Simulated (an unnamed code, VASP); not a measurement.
# Two plane-wave programs on Mn3Sb

```
Mn Sb
1.0
     3.75777    0.00000    0.00000
     0.00000    3.75777    0.00000
     0.00000    0.00000    3.75777
Mn Sb
3 1
Direct
  0.00000 0.50000 0.50000
  0.50000 0.00000 0.50000
  0.50000 0.50000 0.00000
  0.00000 0.00000 0.00000
```

Alike in both runs: functional PBEsol; k mesh 6 × 6 × 6; occupations gaussian, width 0.1 eV; collinear spin.

The unnamed code relaxed the structure, and its values are those at the end. VASP's run is a single point on that final structure, the one shown.

```csv
,VASP,unnamed code
version,VASP 6.6.1,unnamed code
potentials or method,"VASP PAW PBE potentials, release 64 (Mn_pv, Sb)","scalar-relativistic, plane waves, PAW"
plane-wave cutoff (eV),520,420
valence electrons in the cell,44,60
```

|  | VASP | unnamed code | unnamed code less VASP |
| --- | --- | --- | --- |
| gap on the k mesh at the Fermi level (eV) | none | none | - |
| pressure (GPa) | 0.3 | 0.0 | -0.35 |
| net moment per atom (μB) | 1.51 | 1.50 | -0.003 |
| size of the moment on the site where the two differ most (μB) | 0.09 | 0.06 | -0.025 |

VASP's potentials were made for PBE, not for PBEsol. Site moments also hang on the region over which each program counts them. A gap of «none» marks a metal or a gap that the smearing closes. VASP's potentials hold 44 valence electrons a cell and the unnamed code's 60, so a difference there can come from the potentials and not from the codes.

Neither program's run includes spin-orbit coupling.

Cost of the runs:

- unnamed code: 49 s of wall time on 1 thread of an Arm Neoverse V2, started by `dft run input.yaml --threads 1 --pin off --max-ram 2560MiB --backend cpu --events-out ev --progress --plain --runs-dir out`.

Each run was timed once on a host shared with other jobs, which can slow it. The unnamed code's time covers its whole relaxation, of 6 steps. The unnamed code was a development build.
